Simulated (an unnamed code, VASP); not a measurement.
## One calculation of AlMo3C, two programs

```
CELL_PARAMETERS angstrom
4.37476 0.00000 0.00000
0.00000 4.37476 0.00000
0.00000 0.00000 4.96969
ATOMIC_POSITIONS crystal
Al 0.00000 0.00000 0.00000
Mo 0.00000 0.00000 0.50000
Mo 0.00000 0.50000 0.76432
Mo 0.50000 0.00000 0.23568
C 0.50000 0.50000 0.00000
```

Alike in both runs: task relaxation of cell and atoms; functional PBE; k mesh 4 × 4 × 4; occupations gaussian, width 0.1 eV; no spin polarisation.

|  | VASP | unnamed code |
| --- | --- | --- |
| version | VASP 6.6.1 | unnamed code |
| potentials or method | VASP PAW PBE potentials, release 64 (Al, Mo_sv, C) | scalar-relativistic, plane waves, PAW |
| plane-wave cutoff (eV) | 600 | 420 |
| valence electrons in the cell | 49 | 49 |

The unnamed code gave:

| Item | Value |
| --- | --- |
| gap on the k mesh at the Fermi level, each at its own relaxed structure (eV) | none |
| relaxed volume (Å³/atom) | 14.42 |
| relaxed length of the cell vector where the two differ most in proportion (Å) | 8.207 |

Task: Which values does VASP return?

Result: gap on the k mesh at the Fermi level, each at its own relaxed structure (eV): none; relaxed volume (Å³/atom): 14.37; relaxed length of the cell vector where the two differ most in proportion (Å): 8.134.

A gap of «none» marks a metal or a gap that the smearing closes.

Noted on VASP's run: the volume moved by over 15 %.

Time and hardware:

|  | VASP | unnamed code |
| --- | --- | --- |
| wall time | not given | 105 s |
| run on | 1 core | 1 thread |
| processor | Intel Xeon 8259CL | Arm Neoverse V1 |
| launch command | `mpirun -np 1 vasp_std > vasp.out` | `dft run input.yaml --threads 1 --pin off --max-ram 2560MiB --backend cpu --events-out ev --progress --plain --runs-dir out` |

Each run was timed once on a shared host, so it is rough. The unnamed code's time covers its whole relaxation, of 23 steps. The unnamed code was a development build. These times show the scale of the cost.
